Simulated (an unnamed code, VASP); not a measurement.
**Tl: VASP beside the unnamed code**

```xyz
1
Lattice="0.0000 2.4830 2.4830 2.4830 0.0000 2.4830 2.4830 2.4830 0.0000" Properties=species:S:1:pos:R:3 pbc="T T T"
Tl    0.0000    0.0000    0.0000
```

Alike in both runs: task single point; functional r2SCAN; k mesh 6 × 6 × 6; collinear spin.

|  | VASP | unnamed code |
| --- | --- | --- |
| version | VASP 6.6.1 | unnamed code |
| potentials or method | VASP PAW PBE potentials, release 64 (Tl_d) | PAW plane waves |
| plane-wave cutoff (eV) | 550 | 500 |
| occupations | tetrahedron | tetrahedron-uncorrected |
| valence electrons in the cell | 13 | 13 |

|  | VASP | unnamed code | unnamed code less VASP |
| --- | --- | --- | --- |
| gap on the k mesh at the Fermi level (eV) | none | none | - |
| pressure (GPa) | 0.9 | 0.9 | +0.03 |

VASP's potentials were made for PBE, not for r2SCAN. A gap of «none» marks a metal or a gap that the smearing closes. The unnamed code's warnings: band table not solved further, no starting moments, stability check not made.

The k mesh is coarse, so the values compare programs but aren't converged. Neither program's run includes spin-orbit coupling.
